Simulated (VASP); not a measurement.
# ZrS2: single point with PBE+D3(BJ)

System: ZrS2, a slab with vacuum.

```
S Zr
1.0
     0.00000    6.18255    0.00000
    -5.35425   -3.09127    0.00000
     0.00000    0.00000   21.10000
S Zr
6 3
Direct
  0.66667 0.66667 0.35240
  0.33380 0.00112 0.35239
  0.99939 0.33383 0.35240
  0.33257 0.33407 0.49418
  0.00087 0.66794 0.49418
  0.66642 0.99962 0.49418
  0.33329 0.66721 0.42291
  0.99995 0.00053 0.42319
  0.66662 0.33387 0.42333
```

```json
{"Program": "VASP 6.6.1", "Task": "single point", "Functional": "PBE", "Dispersion": "D3(BJ)", "Potentials or basis": "VASP PAW PBE potentials, release 64 (S, Zr_sv)", "Cutoff": "400 eV", "k mesh": "6 × 6 × 1", "Occupations": "gaussian, width 0.04 eV", "Spin": "no spin polarisation", "Dipole correction": "yes", "Further INCAR settings": "ALGO = Normal; EDIFF = 1e-06; NBANDS = 46; NELMDL = -8"}
```

```yaml
Largest_force: 0.076 eV/Å
Band_gap_on_the_k_mesh: 0.82 eV
Dispersion_energy_per_atom: -0.256 eV
```

Forces on the atoms (eV/Å):
```
S   -0.013  0.002 -0.027
S    0.004 -0.011 -0.027
S    0.008  0.010 -0.027
S    0.001  0.029 -0.027
S    0.025 -0.015 -0.028
S   -0.026 -0.014 -0.027
Zr   0.001  0.000  0.051
Zr   0.000  0.000  0.035
Zr  -0.001  0.000  0.076
```

Levels at points of the mesh, in eV from the valence-band top:
```
           k point  band 33  band 34  band 35  band 36  band 37  band 38  band 39  band 40
(0.00, 0.00, 0.00)    -1.78    -1.14     0.00     0.00     1.65     1.65     2.32     2.58
(0.50, 0.00, 0.00)    -1.38    -0.92    -0.71    -0.71     0.82     1.97     1.97     2.22
(0.00, 0.50, 0.00)    -1.38    -0.92    -0.71    -0.71     0.82     1.97     1.97     2.22
(0.50, 0.50, 0.00)    -1.38    -0.92    -0.71    -0.71     0.82     1.97     1.97     2.22
```

Run time: 22 min on 1 thread of Intel Xeon 8259CL (shared host), peak memory 0.69 GiB.
